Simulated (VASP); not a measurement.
# Mg3CdSe4 (P-4m2) in VASP: relaxation of cell and atoms with PBE

Aim: the relaxation of cell and atoms of Mg3CdSe4 with PBE.

Everything below comes from runs of VASP 6.6.1. Logs are shortened: lines on timing, memory, paths and dates and some standing lists are left out, and cuts for length are marked.

## (1) The cell of the first run

The structure is tetragonal, space group P-4m2 (No. 115). The conventional cell has a = 4.284 Å, b = 4.284 Å, c = 12.037 Å, α = 90.00°, β = 90.00°, γ = 90.00°. Mg (site symmetry 2mm) has 4 Se at 2.60 Å within 3.4 Å. Mg (site symmetry -4m2) has 4 Se at 2.60 Å within 3.4 Å. Within 3.5 Å of Cd (site symmetry -4m2) lie 4 Se at 2.67 Å. Within 3.4 Å of Se (site symmetry 2mm) lie 4 Mg at 2.60 Å. Se (site symmetry 2mm) has 2 Mg at 2.60 Å and 2 Cd at 2.67 Å within 3.4 Å.

## (2) Relaxation of cell and atoms, PBE

Contents of INCAR:

```
SYSTEM = Mg3CdSe4
ALGO = Normal ; EDIFF = 1E-6
EDIFFG = -0.01 ; ENCUT = 600
GGA = PE ; IBRION = 2
ISIF = 3 ; ISMEAR = 0
LASPH = .True. ; LCHARG = .False.
LREAL = .False. ; LWAVE = .False.
NELM = 80 ; NSW = 100
PREC = Accurate ; SIGMA = 0.02
```

Contents of KPOINTS:

```
k-points
0
Gamma
  6 6 4
  0 0 0
```

Contents of POSCAR:

```
Mg3CdSe4
1.0
    4.2840620000      0.0000000000      0.0000000000
    0.0000000000      4.2840620000      0.0000000000
    0.0000000000      0.0000000000     12.0372590000
Mg Cd Se
3 1 4
Direct
    0.0000000000      0.0000000000      0.7546140000
    0.5000000000      0.5000000000      0.0000000000
    0.0000000000      0.0000000000      0.2453860000
    0.5000000000      0.5000000000      0.5000000000
    0.5000000000      0.0000000000      0.1226960000
    0.0000000000      0.5000000000      0.3670790000
    0.5000000000      0.0000000000      0.6329210000
    0.0000000000      0.5000000000      0.8773040000
```

Potentials or basis: VASP PAW PBE potentials, release 64 (Mg, Cd, Se).

Started as:

```sh
$ cat potpaw_PBE.64/Mg/POTCAR potpaw_PBE.64/Cd/POTCAR potpaw_PBE.64/Se/POTCAR > POTCAR
$ mpirun -np 1 vasp_std > vasp.out
```

OUTCAR:

```text
SYSTEM = Mg3CdSe4
   EDIFF = 1E-6
   EDIFFG = -0.01
   ENCUT = 600
   GGA = PE
   IBRION = 2
   ISIF = 3
   ISMEAR = 0
   LASPH = .True.
   LREAL = .False.
   NELM = 80
   NSW = 100
   PREC = Accurate

 ion  position               nearest neighbor table
   1  0.000  0.000  0.755-   7 2.60   7 2.60   8 2.60   8 2.60
   2  0.500  0.500  0.000-   5 2.60   8 2.60   5 2.60   8 2.60
   3  0.000  0.000  0.245-   6 2.60   6 2.60   5 2.60   5 2.60
   4  0.500  0.500  0.500-   6 2.67   7 2.67   7 2.67   6 2.67
   5  0.500  0.000  0.123-   3 2.60   3 2.60   2 2.60   2 2.60
   6  0.000  0.500  0.367-   3 2.60   3 2.60   4 2.67   4 2.67
   7  0.500  0.000  0.633-   1 2.60   1 2.60   4 2.67   4 2.67
   8  0.000  0.500  0.877-   1 2.60   1 2.60   2 2.60   2 2.60

  LATTYP: Found a simple tetragonal cell.
 ALAT       =     4.2840620000
 C/A-ratio  =     2.8097770294

  Lattice vectors:

 A1 = (   4.2840620000,   0.0000000000,   0.0000000000)
 A2 = (   0.0000000000,   4.2840620000,   0.0000000000)
 A3 = (   0.0000000000,   0.0000000000,  12.0372590000)

Analysis of symmetry for initial positions (statically):
=====================================================================
 Subroutine PRICEL returns:
 Original cell was already a primitive cell.

 Routine SETGRP: Setting up the symmetry group for a
 simple tetragonal supercell.

 Subroutine GETGRP returns: Found  8 space group operations
 (whereof  8 operations were pure point group operations)
 out of a pool of 16 trial point group operations.

The static configuration has the point symmetry D_2d.

Analysis of symmetry for dynamics (positions and initial velocities):
=====================================================================
 Subroutine PRICEL returns:
 Original cell was already a primitive cell.

 Routine SETGRP: Setting up the symmetry group for a
 simple tetragonal supercell.

 Subroutine GETGRP returns: Found  8 space group operations
 (whereof  8 operations were pure point group operations)
 out of a pool of 16 trial point group operations.

The dynamic configuration has the point symmetry D_2d.

 Subroutine INISYM returns: Found  8 space group operations
 (whereof  8 operations are pure point group operations),
 and found     1 'primitive' translations

----------------------------------------------------------------------------------------

                                     Primitive cell

  volume of cell :     220.9221

  direct lattice vectors                    reciprocal lattice vectors
     4.284062000  0.000000000  0.000000000     0.233423326  0.000000000  0.000000000
     0.000000000  4.284062000  0.000000000     0.000000000  0.233423326  0.000000000
     0.000000000  0.000000000 12.037259000     0.000000000  0.000000000  0.083075391

  length of vectors
     4.284062000  4.284062000 12.037259000     0.233423326  0.233423326  0.083075391

  position of ions in fractional coordinates (direct lattice)
     0.000000000  0.000000000  0.754614000
     0.500000000  0.500000000  0.000000000
     0.000000000  0.000000000  0.245386000
     0.500000000  0.500000000  0.500000000
     0.500000000  0.000000000  0.122696000
     0.000000000  0.500000000  0.367079000
     0.500000000  0.000000000  0.632921000
     0.000000000  0.500000000  0.877304000

  ion indices of the primitive-cell ions
   primitive index   ion index
                 1           1
                 2           2
                 3           3
                 4           4
                 5           5
                 6           6
                 7           7
                 8           8

----------------------------------------------------------------------------------------

 KPOINTS: k-points

Automatic generation of k-mesh.
 Grid dimensions read from file:
 generate k-points for:    6    6    4

 Generating k-lattice:

  Cartesian coordinates                     Fractional coordinates (reciprocal lattice)
     0.038903888  0.000000000  0.000000000     0.166666667  0.000000000  0.000000000
     0.000000000  0.038903888  0.000000000     0.000000000  0.166666667  0.000000000
     0.000000000  0.000000000  0.020768848     0.000000000  0.000000000  0.250000000

  Length of vectors
     0.038903888  0.038903888  0.020768848

  Shift w.r.t. Gamma in fractional coordinates (k-lattice)
     0.000000000  0.000000000  0.000000000

 Subroutine IBZKPT returns following result:
 ===========================================

 Found     30 irreducible k-points:

 Following reciprocal coordinates:
            Coordinates               Weight
  0.000000  0.000000  0.000000      1.000000
  0.166667  0.000000  0.000000      4.000000
  0.333333  0.000000  0.000000      4.000000
  0.500000  0.000000  0.000000      2.000000
  0.166667  0.166667  0.000000      4.000000
  0.333333  0.166667  0.000000      8.000000
[... 16 lines left out ...]
  0.333333  0.000000  0.500000      4.000000
  0.500000  0.000000  0.500000      2.000000
 [... further k-points ...]
   k-points           NKPTS =     30   k-points in BZ     NKDIM =     30   number of bands    NBANDS=     26
   number of dos      NEDOS =    301   number of ions     NIONS =      8
   total plane-waves  NPLWV = 124416
   dimension x,y,z NGX =    36 NGY =   36 NGZ =   96
   dimension x,y,z NGXF=    72 NGYF=   72 NGZF=  192
   ions per type =               3   1   4
   NGX,Y,Z   is equivalent  to a cutoff of  13.97, 13.97, 13.26 a.u.
   NGXF,Y,Z  is equivalent  to a cutoff of  27.94, 27.94, 26.52 a.u.
 SYSTEM =  Mg3CdSe4
   PREC   = accura    normal or accurate (medium, high low for compatibility)
   ISTART =      0    job   : 0-new  1-cont  2-samecut
   ICHARG =      2    charge: 1-file 2-atom 10-const
   ISPIN  =      1    spin polarized calculation?
   LNONCOLLINEAR =      F non collinear calculations
   LSORBIT =      F    spin-orbit coupling
   LASPH  =      T    aspherical Exc in radial PAW
   ENCUT  =  600.0 eV  44.10 Ry    6.64 a.u.   8.56  8.56 24.04*2*pi/ulx,y,z
   NELM   =     80;   NELMIN=  2; NELMDL= -5     # of ELM steps
   EDIFF  = 0.1E-05   stopping-criterion for ELM
   LREAL  =      F    real-space projection
   EDIFFG = -.1E-01   stopping-criterion for IOM
   NSW    =    100    number of steps for IOM
   IBRION =      2    ionic relax: 0-MD 1-quasi-New 2-CG
   NFREE  =      1    steps in history (QN), initial steepest desc. (CG)
   ISIF   =      3    stress and relaxation
   ISYM   =      2    0-nonsym 1-usesym 2-fastsym
   POTIM  = 0.5000    time-step for ionic-motion
   TEBEG  =    0.0;   TEEND  =   0.0 temperature during run
   PSTRESS=    0.0 pullay stress
   NELECT =      42.0000    total number of electrons
   NUPDOWN=      -1.0000    fix difference up-down
   EMIN   =  10.00;   EMAX   =-10.00  energy-range for DOS
   EFERMI =   0.00;   METHOD = LEGACY
   ISMEAR =     0;   SIGMA  =   0.02  broadening in eV -4-tet -1-fermi 0-gaus
   EFERMI_NEDOS =   21; number of points for ismear=-14 and -15
   IALGO  =     38    algorithm
   IMIX   =      4    mixing-type and parameters
     AMIX     =   0.40;   BMIX     =  1.00
     AMIX_MAG =   1.60;   BMIX_MAG =  1.00
  volume/ion in A,a.u.               =      27.62       186.36
  Fermi-wavevector in a.u.,A,eV,Ry     =   0.941336  1.778868 12.056318  0.886114
  Thomas-Fermi vector in A             =   2.068837
   LORBIT       =      0    0 simple, 1 ext, 2 COOP (PROOUT), +10 PAW based schemes
   GGA     = PE    functional components
   LHFCALC =     F    Hartree Fock is set to
   AEXX    =    0.0000 exact exchange contribution
   IVDW    =     0    specifies the selected vdW correction
   LEPSILON=     F    determine dielectric tensor
   LRPA    =     F    only Hartree local field effects (RPA)
 conjugate gradient relaxation of ions
 non-spin polarized calculation
 Gauss-broadening in eV      SIGMA  =   0.02
  energy-cutoff  :      600.00
  volume of cell :      220.92
 maximum number of plane-waves:      7407
 NGX is ok and might be reduce to    36

--------------------------------------- Ionic step        1  -------------------------------------------

 number of electron      41.9999998 magnetization

 Free energy of the ion-electron system (eV)
  ---------------------------------------------------
  ext. energy  EPLUGINS =         0.00000000
  ---------------------------------------------------
  free energy    TOTEN  =       -28.03955546 eV

  energy without entropy =      -28.03955546  energy(sigma->0) =      -28.03955546

------------------------ aborting loop because EDIFF is reached ----------------------------------------

  FORCE on cell =-STRESS in cart. coord.  units (eV):
  Direction    XX          YY          ZZ          XY          YZ          ZX
  --------------------------------------------------------------------------------------
  -------------------------------------------------------------------------------------
  Total       -0.0030531     -0.0030531      0.0368399      0.0000000      0.0000000     -0.0000000
  in kB       -0.0221416     -0.0221416      0.2671711      0.0000000      0.0000000     -0.0000000
  external PRESSURE =       0.0742960 kB  Pullay stress =       0.0000000 kB
[... 153 lines left out ...]
  energy  without entropy=      -28.0397549111  energy(sigma->0) =      -28.03975491

--------------------------------------- Ionic step        5  -------------------------------------------

 number of electron      41.9999998 magnetization

 Free energy of the ion-electron system (eV)
  ---------------------------------------------------
  ext. energy  EPLUGINS =         0.00000000
  ---------------------------------------------------
  free energy    TOTEN  =       -28.03975425 eV

  energy without entropy =      -28.03975425  energy(sigma->0) =      -28.03975425

 E-fermi :   0.7455     XC(G=0):  -8.2446

 val. band max:        0.6051254121   @ k =   0.0000   0.0000   0.0000
 cond. band min:       2.4709716025   @ k =   0.0000   0.0000   0.0000
 fundamental gap:      1.8658461904
 Fermi energy:         0.7454932258

 k-point     1 :       0.0000    0.0000    0.0000
  band No.  band energies     occupation
      1     -11.2034      2.00000
      2     -10.9541      2.00000
      3     -10.8552      2.00000
      4     -10.5263      2.00000
      5      -6.6716      2.00000
      6      -6.6716      2.00000
[... 685 lines left out ...]
     25       5.0714      0.00000
     26       6.5628      0.00000

 [... further k-points ...]

------------------------ aborting loop because EDIFF is reached ----------------------------------------

  FORCE on cell =-STRESS in cart. coord.  units (eV):
  Direction    XX          YY          ZZ          XY          YZ          ZX
  --------------------------------------------------------------------------------------
  -------------------------------------------------------------------------------------
  Total        0.0268069      0.0268069      0.0331771      0.0000000      0.0000000      0.0000000
  in kB        0.1945387      0.1945387      0.2407672      0.0000000      0.0000000      0.0000000
  external PRESSURE =       0.2099482 kB  Pullay stress =       0.0000000 kB
[... 23 lines left out ...]
  FREE ENERGIE OF THE ION-ELECTRON SYSTEM (eV)
  ---------------------------------------------------
  free  energy   TOTEN  =       -28.0397542493 eV

  energy  without entropy=      -28.0397542493  energy(sigma->0) =      -28.03975425

 reached required accuracy - stopping structural energy minimisation
```

It took 12 min on 1 thread of AMD EPYC (Zen 3), shared host; peak memory 0.48 GiB.

Results:

| Property | Result |
| --- | --- |
| Free energy | -28.0398 eV |
| Relaxed volume | 27.60 Å³/atom |
| Relaxed cell | a = 4.282 Å, b = 4.282 Å, c = 12.042 Å, α = 90.00°, β = 90.00°, γ = 90.00° |
| Space group after relaxing (to 0.1 Å) | P-4m2 (No. 115) |
| Energy gained by relaxing | 0.0 meV/atom |
| Ionic steps | 5 |
| Pressure after relaxing | 0.0 GPa |
| Largest force after relaxing | 0.007 eV/Å |
| Band gap on the k mesh | 1.87 eV |

Forces in eV/Å, atoms in the order of the input:
```
Mg   0.000  0.000  0.007
Mg   0.000  0.000  0.000
Mg   0.000  0.000 -0.007
Cd   0.000  0.000  0.000
Se   0.000  0.000 -0.006
Se   0.000  0.000  0.003
Se   0.000  0.000 -0.003
Se   0.000  0.000  0.006
```

The path:
```csv
step,energy change (eV),largest force (eV/Å),pressure (GPa),volume (Å³)
1,0.0000,0.0367,0.01,220.92
2,-0.0001,0.0224,0.00,220.96
3,-0.0002,0.0148,-0.02,221.02
4,-0.0002,0.0107,0.00,220.89
5,-0.0002,0.0069,0.02,220.78
```

Final structure:
```
Mg Cd Se
1.0
     4.28173    0.00000    0.00000
     0.00000    4.28173    0.00000
     0.00000    0.00000   12.04237
Mg Cd Se
3 1 4
Direct
  0.00000 0.00000 0.75474
  0.50000 0.50000 0.00000
  0.00000 0.00000 0.24526
  0.50000 0.50000 0.50000
  0.50000 0.00000 0.12269
  0.00000 0.50000 0.36661
  0.50000 0.00000 0.63339
  0.00000 0.50000 0.87731
```

Levels at points of the mesh, in eV from the valence-band top:
```
           k point  band 17  band 18  band 19  band 20  band 21  band 22  band 23  band 24  band 25  band 26
(0.00, 0.00, 0.00)    -0.71    -0.71    -0.09     0.00     0.00     1.87     3.37     4.17     4.19     4.47
(0.50, 0.00, 0.00)    -0.67    -0.61    -0.54    -0.45    -0.23     3.15     3.87     4.88     5.10     5.92
(0.50, 0.50, 0.00)    -1.58    -1.32    -1.28    -1.28    -1.27     3.32     3.32     3.91     4.89     5.18
(0.00, 0.00, 0.50)    -0.76    -0.46    -0.46    -0.09    -0.09     2.68     3.18     3.63     3.88     4.67
(0.50, 0.00, 0.50)    -0.89    -0.67    -0.67    -0.61    -0.23     3.46     4.42     4.46     4.47     5.96
(0.50, 0.50, 0.50)    -1.46    -1.46    -1.46    -1.42    -1.42     3.91     3.91     4.15     4.15     4.24
```

A k mesh can miss the band edges.
